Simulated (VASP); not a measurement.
TiCuNi2, 4 atoms in the cell. Symmetry: I4/mmm, No. 139, tetragonal system. The conventional cell has a = 3.746 Å, b = 3.746 Å, c = 7.290 Å, α = 90.00°, β = 90.00°, γ = 90.00°. Cu (site symmetry 4/mmm) has 8 Ni at 2.61 Å and 4 Ti at 2.65 Å within 3.4 Å. Within 3.4 Å of Ni (site symmetry -4m2) lie 4 Cu at 2.61 Å and 4 Ti at 2.61 Å and 4 Ni at 2.65 Å. Within 3.4 Å of Ti (site symmetry 4/mmm) lie 8 Ni at 2.61 Å and 4 Cu at 2.65 Å. 

| Quantity | Value |
| --- | --- |
| Program | VASP 6.6.1 |
| Task | single point |
| Functional | PBEsol |
| Potentials or basis | VASP PAW PBE potentials, release 64 (Cu, Ni, Ti_sv) |
| Cutoff | 520 eV |
| k mesh | 10 × 10 × 10 |
| Occupations | fermi-dirac, width 0.05 eV |
| Spin | collinear spin, ferromagnetic start |
| Starting moments | [0.6, 1.0, 1.0, 1.0] μB |
| Dipole correction | no |
| Further INCAR settings | ALGO = Normal; EDIFF = 1e-07; NBANDS = 34 |

Potentials or basis: VASP PAW PBE potentials, release 64 (Cu, Ni, Ti_sv).

Run with:

```console
$ cat potpaw_PBE.64/Cu/POTCAR potpaw_PBE.64/Ni/POTCAR potpaw_PBE.64/Ti_sv/POTCAR > POTCAR
$ mpirun -np 1 vasp_std > vasp.out
```

Hardware: 1 thread of Intel Xeon 8481C (shared host).

Question: How long does it take, and how much memory?

Answer: Run time: 9.1 min on 1 thread of Intel Xeon 8481C, with other jobs on the host, peak memory 0.44 GiB. Counts: scf iterations 19, k points 102.
